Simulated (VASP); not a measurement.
# Ta (Pm-3m) in VASP: further runs

Runs on Ta. Level: PBE. Tasks: electric field gradients.

Everything below comes from runs of VASP 6.6.1. Logs are shortened: lines on timing, memory, paths and dates and some standing lists are left out, and cuts for length are marked.

**1. The cell of the first run**

The structure is cubic, space group Pm-3m (No. 221). The conventional cell has a = 2.705 Å, b = 2.705 Å, c = 2.705 Å, α = 90.00°, β = 90.00°, γ = 90.00°. Ta (site symmetry m-3m) has 6 Ta at 2.70 Å within 3.6 Å.

**2. Electric field gradients, PBE (volume scaled by 0.96)**

Input file INCAR:

```
SYSTEM = Ta
ALGO = Normal
EDIFF = 1E-8
ENCUT = 520
GGA = PE
ISIF = 2
ISMEAR = -1
LASPH = .True.
LCHARG = .False.
LEFG = .True.
LREAL = .False.
LWAVE = .False.
NBANDS = 12
NELM = 100
PREC = Accurate
SIGMA = 0.03
```

Input file KPOINTS:

```
k-points
0
Gamma
  13 13 13
  0 0 0
```

Input file POSCAR:

```
Ta
1.0
    2.7046704528      0.0000000000      0.0000000000
    0.0000000000      2.7046704528      0.0000000000
    0.0000000000      0.0000000000      2.7046704528
Ta
1
Direct
    0.0000000000      0.0000000000      0.0000000000
```

Potentials or basis: VASP PAW PBE potentials, release 64 (Ta_pv).

Command:

```
$ cat potpaw_PBE.64/Ta_pv/POTCAR > POTCAR
$ mpirun -np 1 vasp_std > vasp.out
```

OUTCAR:

```text
SYSTEM = Ta
   EDIFF = 1E-8
   ENCUT = 520
   GGA = PE
   ISIF = 2
   ISMEAR = -1
   LASPH = .True.
   LREAL = .False.
   NELM = 100
   PREC = Accurate

 ion  position               nearest neighbor table
   1  0.000  0.000  0.000-

  LATTYP: Found a simple cubic cell.
 ALAT       =     2.7046704528

  Lattice vectors:

 A1 = (   2.7046704528,   0.0000000000,   0.0000000000)
 A2 = (   0.0000000000,   2.7046704528,   0.0000000000)
 A3 = (   0.0000000000,   0.0000000000,   2.7046704528)

Analysis of symmetry for initial positions (statically):
=====================================================================
 Subroutine PRICEL returns:
 Original cell was already a primitive cell.

 Routine SETGRP: Setting up the symmetry group for a
 simple cubic supercell.

 Subroutine GETGRP returns: Found 48 space group operations
[... 9 lines left out ...]

 Routine SETGRP: Setting up the symmetry group for a
 simple cubic supercell.

 Subroutine GETGRP returns: Found 48 space group operations
[... 11 lines left out ...]
                                     Primitive cell

  volume of cell :      19.7853

  direct lattice vectors                    reciprocal lattice vectors
     2.704670453  0.000000000  0.000000000     0.369730811  0.000000000  0.000000000
     0.000000000  2.704670453  0.000000000     0.000000000  0.369730811  0.000000000
     0.000000000  0.000000000  2.704670453     0.000000000  0.000000000  0.369730811

  length of vectors
     2.704670453  2.704670453  2.704670453     0.369730811  0.369730811  0.369730811

  position of ions in fractional coordinates (direct lattice)
     0.000000000  0.000000000  0.000000000

  ion indices of the primitive-cell ions
   primitive index   ion index
                 1           1

----------------------------------------------------------------------------------------

 KPOINTS: k-points

Automatic generation of k-mesh.
 Grid dimensions read from file:
 generate k-points for:   13   13   13

 Generating k-lattice:

  Cartesian coordinates                     Fractional coordinates (reciprocal lattice)
     0.028440832  0.000000000  0.000000000     0.076923077  0.000000000  0.000000000
     0.000000000  0.028440832  0.000000000     0.000000000  0.076923077  0.000000000
[... 90 lines left out ...]
  energy-cutoff  :      520.00
  volume of cell :       19.79
 maximum number of plane-waves:       543
   NGX = 11   NGY = 11   NGZ = 11

 number of electron      11.0000002 magnetization

 Free energy of the ion-electron system (eV)
  ---------------------------------------------------
  ext. energy  EPLUGINS =         0.00000000
  ---------------------------------------------------
  free energy    TOTEN  =       -10.68639725 eV

  energy without entropy =      -10.68400771  energy(sigma->0) =      -10.68520248

 E-fermi :   4.7502     XC(G=0): -12.0270

 val. band max:        4.7220462443   @ k =   0.2308   0.2308   0.0769
 cond. band min:       4.7762210939   @ k =   0.3846   0.3846   0.2308
 fundamental gap:      0.0541748495
 Fermi energy:         4.7502206097

 k-point     1 :       0.0000    0.0000    0.0000
  band No.  band energies     occupation
      1     -28.5236      2.00000
      2     -28.5236      2.00000
      3     -28.5236      2.00000
      4      -2.6305      2.00000
      5       2.0282      2.00000
      6       2.0282      2.00000
      7      11.1998      0.00000
      8      11.1998      0.00000
      9      11.1999      0.00000
     10      19.2416      0.00000
     11      19.6756      0.00000
     12      19.6756      0.00000
[... 331 lines left out ...]
 k-point    24 :       0.3846    0.3077    0.0000
  band No.  band energies     occupation
      1     -29.5809      2.00000
      2     -29.3042      2.00000
      3     -28.3383      2.00000
      4       1.5443      2.00000
      5       2.7667      2.00000
      6       6.7342      0.00000
      7       8.1244      0.00000
      8       8.2513      0.00000
      9       8.9200      0.00000
     10      15.3391      0.00000
     11      18.7151      0.00000
     12      19.2827      0.00000

 [... further k-points ...]
[... 5 lines left out ...]
  --------------------------------------------------------------------------------------
  -------------------------------------------------------------------------------------
  Total        0.7982867      0.7982867      0.7982867      0.0000000      0.0000000     -0.0000000
  in kB       64.6437274     64.6437274     64.6437274      0.0000000      0.0000000     -0.0000000
  external PRESSURE =      64.6437274 kB  Pullay stress =       0.0000000 kB

 VOLUME and BASIS-vectors are now :
 -----------------------------------------------------------------------------
  energy-cutoff  :      520.00
  volume of cell :       19.79
      direct lattice vectors                 reciprocal lattice vectors
     2.704670453  0.000000000  0.000000000     0.369730811  0.000000000  0.000000000
     0.000000000  2.704670453  0.000000000     0.000000000  0.369730811  0.000000000
     0.000000000  0.000000000  2.704670453     0.000000000  0.000000000  0.369730811

 POSITION                                       TOTAL-FORCE (eV/Angst)
 -----------------------------------------------------------------------------------
      0.00000      0.00000      0.00000         0.000000      0.000000      0.000000
 -----------------------------------------------------------------------------------
    total drift:                               -0.000000      0.000000      0.000000

  FREE ENERGIE OF THE ION-ELECTRON SYSTEM (eV)
  ---------------------------------------------------
  free  energy   TOTEN  =       -10.6863972453 eV

  energy  without entropy=      -10.6840077099  energy(sigma->0) =      -10.68520248

 Electric field gradients (V/A^2)
---------------------------------------------------------------------
 ion       V_xx      V_yy      V_zz      V_xy      V_xz      V_yz
---------------------------------------------------------------------
   1      -0.000    -0.000     0.000     0.000     0.000    -0.000
---------------------------------------------------------------------

 Electric field gradients after diagonalization (V/A^2)
 (convention: |V_zz| > |V_xx| > |V_yy|)
----------------------------------------------------------------------
 ion       V_xx      V_yy      V_zz     asymmetry (V_yy - V_xx)/ V_zz
----------------------------------------------------------------------
   1       0.000    -0.000    -0.000       0.806
----------------------------------------------------------------------

           NMR quadrupolar parameters

 Cq : quadrupolar parameter    Cq=e*Q*V_zz/h
 eta: asymmetry parameters     (V_yy - V_xx)/ V_zz
 Q  : nuclear electric quadrupole moment in mb (millibarn)
----------------------------------------------------------------------
 ion       Cq(MHz)       eta       Q (mb)
----------------------------------------------------------------------
   1      -0.000       0.806       1.000
----------------------------------------------------------------------
```

stdout:

```text
POSCAR found type information on POSCAR Ta
 POSCAR found :  1 types and       1 ions
 scaLAPACK will be used
 LDA part: xc-table for (Slater+PW92), standard interpolation
 POSCAR, INCAR and KPOINTS ok, starting setup
 FFT: planning ... GRIDC
 FFT: planning ... GRID_SOFT
 FFT: planning ... GRID
 WAVECAR not read
 entering main loop
ion   1
```

Wall time 11 s (1 thread of Intel Xeon Platinum 8488C (Sapphire Rapids), shared host); peak memory 0.13 GiB.

What came out:

```
Free energy : -10.6864 eV
Pressure    : 6.5 GPa
```

Levels at points of the mesh, in eV from the Fermi level:
```
           k point  band 4  band 5  band 6  band 7  band 8  band 9
(0.00, 0.00, 0.00)   -7.38   -2.72   -2.72    6.45    6.45    6.45
```

Caveat: without QUAD_EFG the Cq values of the log hold for a quadrupole moment of 1 mb, not for the nuclei; spin-orbit coupling is left out, which moves the levels of the heavy elements.

[end of part 1 of 2]
